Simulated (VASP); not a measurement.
Here is a VASP 6.6.1 calculation.

INCAR

```
PREC = Accurate
ENCUT = 840
EDIFF = 1E-6
ISMEAR = 0
SIGMA = 0.01
LREAL = F
LASPH = T
NELM = 120
ALGO = Normal
ISIF = 2
LWAVE = F
LCHARG = T
GGA = PE
LELF = T
LVHAR = T
NBANDS = 15
GGA_COMPAT = F
```

File KPOINTS:

```
Automatic mesh
0
Gamma
  8 8 8
```

File POSCAR:

```
MgO
1.0
    0.0000000000      2.1782000000      2.1782000000
    2.1782000000      0.0000000000      2.1782000000
    2.1782000000      2.1782000000      0.0000000000
Mg O
1 1
Direct
    0.0000000000      0.0000000000      0.0000000000
    0.5000000000      0.5000000000      0.5000000000
```

Potentials or basis: VASP PAW PBE potentials, release 64 (Mg_sv, O).

Command:

```console
$ cat potpaw_PBE.64/Mg_sv/POTCAR potpaw_PBE.64/O/POTCAR > POTCAR
$ mpirun -np 1 vasp_std > vasp.out
```

(1) Predict the band gap on the k mesh.

(2) Predict the pressure.

## Answers

(1) 3.82 eV.

(2) -9.3 GPa.

Caveat: the cell stands under tension.

Cost: the PBE single point behind this (2 atoms in its input) took 21 s of wall time on one MPI rank of Intel Xeon Platinum 8375C (Ice Lake). The host was shared with other jobs, which can slow a run.
